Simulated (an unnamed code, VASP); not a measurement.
Te: VASP beside the unnamed code

The input INCAR:

```
PREC = Accurate
ENCUT = 520
EDIFF = 1E-8
ISMEAR = -1
SIGMA = 0.08
LREAL = F
LASPH = T
NELM = 80
ALGO = Normal
ISIF = 2
LWAVE = F
LCHARG = F
GGA = CA
LEFG = T
NBANDS = 16
```

KPOINTS

```
Automatic mesh
0
Gamma
  9 9 6
```

Contents of POSCAR:

```
Te
1.0
    4.4579994587      0.0000000000      0.0000000000
   -2.2289997294      3.8607407813      0.0000000000
    0.0000000000      0.0000000000      5.9250000000
Te
3
Direct
    0.7450000000      0.0000000000      0.3333333333
    0.0000000000      0.7450000000      0.6666666667
    0.2550000000      0.2550000000      0.0000000000
```

Input for the unnamed code:

```yaml
crystal:
  lattice:
    - [4.4579994587, 0.0, 0.0]
    - [-2.2289997294, 3.8607407813, 0.0]
    - [0.0, 0.0, 5.925]
  atoms:
    - { symbol: Te, position: [0.745, 0.0, 0.3333333333] }
    - { symbol: Te, position: [0.0, 0.745, 0.6666666667] }
    - { symbol: Te, position: [0.255, 0.255, 0.0] }
kpoints:
  mp_grid: { grid: [9, 9, 6] }
  band_path:
    path:
      - [0.0, 0.0, 0.0]
      - [0.5, 0.0, 0.0]
      - [0.3333333333, 0.3333333333, 0.0]
      - [0.0, 0.0, 0.0]
      - [0.0, 0.0, 0.5]
      - [0.5, 0.0, 0.5]
      - [0.3333333333, 0.3333333333, 0.5]
      - [0.0, 0.0, 0.5]
      - [0.5, 0.0, 0.5]
    npoints: 14
scf:
  occupations: { method: fermi_dirac, width: 0.08 }
hamiltonian:
  xc: lda
  pseudopotentials: { kind: paw }
output:
  forces: true
  stress: true
  eigenvalues: true
  efg: { contact_densities: true }
  populations: true
  bader: true
  dos: { projected: true, de: 0.2, e_range: [-14, 8] }
  write_density: true
  write_potential: true
  elf: true
  volumetric_format: npy
```

Alike in both runs: task electric field gradients; functional LDA; k mesh 9 × 9 × 6; occupations fermi-dirac, width 0.08 eV; no spin polarisation.

|  | VASP | unnamed code |
| --- | --- | --- |
| version | VASP 6.6.1 | unnamed code |
| potentials or method | VASP PAW LDA potentials, release 64 (Te) | PAW with the unnamed code's default frozen-core files, scalar-relativistic |
| plane-wave cutoff (eV) | 520 | 420 |
| valence electrons in the cell | 18 | 48 |

|  | VASP | unnamed code | unnamed code less VASP |
| --- | --- | --- | --- |
| pressure (GPa) | -0.2 | -0.3 | -0.16 |
| traceless stress, the component that is largest in VASP (GPa) | 0.48 | 0.38 | -0.094 |
| rms of the force components (eV/Å) | 0.301 | 0.277 | -0.0239 |
| size of Vzz on the site where it differs most (V/Å²) | 556.4 | 581.1 | +24.65 |

LDA's correlation is that of Perdew and Zunger in VASP and of Perdew and Wang (1992) in the unnamed code. Atom by atom the forces differ by 0.024 eV/Å (rms over components). VASP's potentials hold 18 valence electrons a cell and the unnamed code's 48, so a difference there can come from the potentials and not from the codes.

Spin-orbit coupling is off throughout.

How long it took:

|  | VASP | unnamed code |
| --- | --- | --- |
| wall time | not given | 28 s |
| run on | 1 core | 1 thread |
| processor | AMD EPYC 7R13 (Zen 3) | Intel Xeon 6975P-C (Granite Rapids) |
| launch command | `mpirun -np 1 vasp_std > vasp.out` | `dft run input.yaml --threads 1 --pin off --max-ram 4096MiB --backend cpu --events-out ev --progress --plain --runs-dir out` |

Each run was timed once on a host shared with other jobs, which can slow it. A time includes anything else that the run computed. The unnamed code was a development build.
